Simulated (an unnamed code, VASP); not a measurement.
Cu: VASP beside the unnamed code

Contents of POSCAR:

```
Cu
1.0
   -0.0451875000      1.8075000000      1.8075000000
    1.7623125000      0.0000000000      1.7623125000
    1.8075000000      1.8075000000     -0.0451875000
Cu
1
Direct
    0.0000000000      0.0000000000      0.0000000000
```

Contents of INCAR.step1:

```
SYSTEM = Cu
PREC = Accurate ; ENCUT = 520
ISMEAR = 0 ; SIGMA = 0.15
LREAL = .FALSE. ; LASPH = .TRUE.
NELM = 100 ; NBANDS = 12
GGA = PE ; ALGO = Normal
EDIFF = 1E-4 ; LWAVE = .TRUE.
LCHARG = .FALSE.
```

The input INCAR.step2:

```
SYSTEM = Cu
PREC = Accurate ; ENCUT = 520
EDIFF = 1E-7 ; ISMEAR = 0
SIGMA = 0.15 ; LREAL = .FALSE.
LASPH = .TRUE. ; NELM = 100
ALGO = Normal ; ISIF = 2
LWAVE = .FALSE. ; LCHARG = .TRUE.
METAGGA = R2SCAN ; LMIXTAU = .TRUE.
LELF = .TRUE. ; LVHAR = .TRUE.
NBANDS = 12 ; ISTART = 1
```

File KPOINTS:

```
Automatic mesh
0
G
  22 22 22
  0 0 0
```

Input for the unnamed code:

```yaml
crystal:
  lattice:
    - [-0.0451875, 1.8075, 1.8075]
    - [1.7623125, 0.0, 1.7623125]
    - [1.8075, 1.8075, -0.0451875]
  atoms:
    - { symbol: Cu, position: [0.0, 0.0, 0.0] }
basis:
  ecutwfc: 500
kpoints:
  mp_grid: { grid: [22, 22, 22] }
hamiltonian:
  xc: r2scan
scf:
  occupations: { method: gaussian, width: 0.15 }
output:
  forces: true
  stress: true
  eigenvalues: true
```

Change from the starting cell: strain -0.0500 x Voigt [0, 0, 0, 0, 1, 0], atoms carried along.

Alike in both runs: task single point; functional r2SCAN; k mesh 22 × 22 × 22; occupations gaussian, width 0.15 eV; no spin polarisation.

```csv
,VASP,unnamed code
version,VASP 6.6.1,unnamed code
potentials or method,"VASP PAW PBE potentials, release 64 (Cu)","scalar-relativistic, plane waves, PAW"
plane-wave cutoff (eV),520,500
valence electrons in the cell,11,19
```

The unnamed code gave:

- gap on the k mesh at the Fermi level (eV): none
- pressure (GPa): -4.4
- traceless stress, the component that is largest in VASP (GPa): 4.29

Task: Which values does VASP return?

Result: gap on the k mesh at the Fermi level (eV): none; pressure (GPa): -3.8; traceless stress, the component that is largest in VASP (GPa): 4.28.

VASP's potentials were made for PBE, not for r2SCAN. A gap of «none» marks a metal or a gap that the smearing closes. VASP's potentials hold 11 valence electrons a cell and the unnamed code's 19, so a difference there can come from the potentials and not from the codes.

Cost of the runs:

- unnamed code: 56 s of wall time on 1 thread of an Intel Xeon at 2.5 GHz (Skylake/Cascade Lake), started by `dft run input.yaml --threads 1 --pin off --max-ram 2560MiB --backend cpu --events-out ev --progress --plain --runs-dir out`.

Each run was timed once on a shared host, so it is rough. A time includes anything else that the run computed. The unnamed code was a development build. These times show the scale of the cost.
